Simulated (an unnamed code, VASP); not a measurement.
Two plane-wave programs on Al

```
Al
1.0
     0.08855    2.02398    2.02398
     2.02398    0.08855    2.02398
     2.11253    2.11253    0.00000
Al
1
Direct
  0.00000 0.00000 0.00000
```

Change from the starting cell: strain +0.0875 x Voigt [0, 0, 0, 0, 0, 1], atoms carried along.

Alike in both runs: task single point; functional r2SCAN; k mesh 20 × 20 × 20; occupations gaussian, width 0.15 eV; no spin polarisation.

```csv
,VASP,unnamed code
version,VASP 6.6.1,unnamed code
potentials or method,"VASP PAW PBE potentials, release 64 (Al)","scalar-relativistic, plane waves, PAW"
plane-wave cutoff (eV),520,500
valence electrons in the cell,3,3
```

|  | VASP | unnamed code | unnamed code less VASP |
| --- | --- | --- | --- |
| gap on the k mesh at the Fermi level (eV) | none | none | - |
| pressure (GPa) | -2.9 | -2.6 | +0.29 |
| traceless stress, the component that is largest in VASP (GPa) | -3.43 | -3.45 | -0.018 |

VASP's potentials were made for PBE, not for r2SCAN. A gap of «none» marks a metal or a gap that the smearing closes. With one functional, cell and mesh, what is left measures potentials, basis and numerics.

Time and hardware:

|  | VASP | unnamed code |
| --- | --- | --- |
| wall time | not given | 16 s |
| run on | 1 core | 1 thread |
| processor | Intel Xeon 6975P-C (Granite Rapids) | Arm Neoverse V1 |
| launch command | `mpirun -np 1 vasp_std > vasp.out` | `dft run input.yaml --threads 1 --pin off --max-ram 2560MiB --backend cpu --events-out ev --progress --plain --runs-dir out` |

Each time is that of a single run on a shared host, so it is rough. A time includes anything else that the run computed. The unnamed code was a development build. These times show the scale of the cost.
